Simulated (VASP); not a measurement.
Wanted: the native input for a VASP 6.6.1 run.

```yaml
Task: single point
Functional: LDA
Potentials_or_basis: VASP PAW LDA potentials, release 64 (Ni_sv_GW, O)
Cutoff: 700 eV
k_mesh: 12 × 12 × 6
Occupations: gaussian, width 0.05 eV
Spin: no spin polarisation
Dipole_correction: no
Further_INCAR_settings: ALGO = Normal; EDIFF = 1e-06; NBANDS = 22
```

The structure of NiO2 lies in POSCAR:

```
NiO2
1.0
    2.8038519370      0.0000000000      0.0000000000
   -1.4019259685      2.4282070059      0.0000000000
    0.0000000000      0.0000000000      4.0838103463
Ni O
1 2
Direct
    0.0000000000      0.0000000000      0.5000000000
    0.6666666667      0.3333333333      0.7186230907
    0.3333333333      0.6666666667      0.2813769093
```

This cell differs from its parent crystal: c/a of the conventional cell at fixed volume 1.4565.

One way to write it, as run:

INCAR

```
SYSTEM = NiO2
PREC = Accurate
ENCUT = 700
EDIFF = 1E-6
ISMEAR = 0
SIGMA = 0.05
LREAL = .FALSE.
LASPH = .TRUE.
NELM = 120
ALGO = Normal
ISIF = 2
LWAVE = .FALSE.
LCHARG = .FALSE.
NBANDS = 22
GGA_COMPAT = .FALSE.
```

KPOINTS

```
Automatic mesh
0
G
  12 12 6
  0 0 0
```

Potentials or basis: VASP PAW LDA potentials, release 64 (Ni_sv_GW, O).

Launch:

```bash
$ cat potpaw_LDA.64/Ni_sv_GW/POTCAR potpaw_LDA.64/O/POTCAR > POTCAR
$ mpirun -np 1 vasp_std > vasp.out
```

Results of the run:

```
Pressure               : -1.9 GPa
Largest force          : 0.234 eV/Å
Band gap on the k mesh : 0.64 eV (least direct gap 1.00 eV)
```

Caveat: the stress differs along the axes, from -4 to 2 GPa; the run has no spin polarisation.

Run time: 69 s on 1 thread of Intel(R) Xeon(R) Platinum 8259CL CPU @ 2.50GHz (Skylake/Cascade Lake), on a shared host, peak memory 0.23 GiB.
